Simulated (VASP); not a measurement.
Write the native input for VASP 6.6.1 that does the following.

| Quantity | Value |
| --- | --- |
| Task | single point |
| Functional | PBE |
| Potentials or basis | VASP PAW PBE potentials, release 64 (Ta_pv, O) |
| Cutoff | 520 eV |
| k mesh | 10 × 10 × 6 |
| Occupations | gaussian, width 0.15 eV |
| Spin | no spin polarisation |
| Dipole correction | no |
| Further INCAR settings | ALGO = Normal; EDIFF = 1e-06; NBANDS = 33 |

The structure of Ta4O lies in POSCAR:

```
Ta4O
1.0
    3.2547070441      0.0000000000      0.0000000000
    0.0000000000      3.2547070441      0.0000000000
    0.0000000000      0.0000000000      7.3953866538
Ta O
4 1
Direct
    0.0000000000      0.0000000000      0.5000000000
    0.5000000000      0.5000000000      0.7829127293
    0.5000000000      0.5000000000      0.2170872707
    0.0000000000      0.0000000000      0.0000000000
    0.5000000000      0.5000000000      0.5000000000
```

These files were run (other wordings do the same):

INCAR

```
  PREC = Accurate
  ENCUT = 520
  EDIFF = 1E-6
  ISMEAR = 0
  SIGMA = 0.15
  LREAL = False
  LASPH = True
  NELM = 60
  ALGO = Normal
  ISIF = 2
  LWAVE = False
  LCHARG = False
  GGA = PE
  NBANDS = 33
```

KPOINTS

```
regular mesh
0
Gamma
  10 10 6
```

Potentials or basis: VASP PAW PBE potentials, release 64 (Ta_pv, O).

The run is started by

```console
$ cat potpaw_PBE.64/Ta_pv/POTCAR potpaw_PBE.64/O/POTCAR > POTCAR
$ mpirun -np 1 vasp_std > vasp.out
```

It gave:

```json
{"Pressure": "0.3 GPa", "Largest force": "0.029 eV/Å", "Band gap on the k mesh": "zero (bands 25 and 26 overlap by 0.90 eV)"}
```

Caveat: spin-orbit coupling is left out, which moves the levels of the heavy elements.

Wall time 2.3 min on 1 thread of Intel(R) Xeon(R) Platinum 8259CL CPU @ 2.50GHz (Skylake/Cascade Lake), with other jobs on the host, peak memory 0.29 GiB.
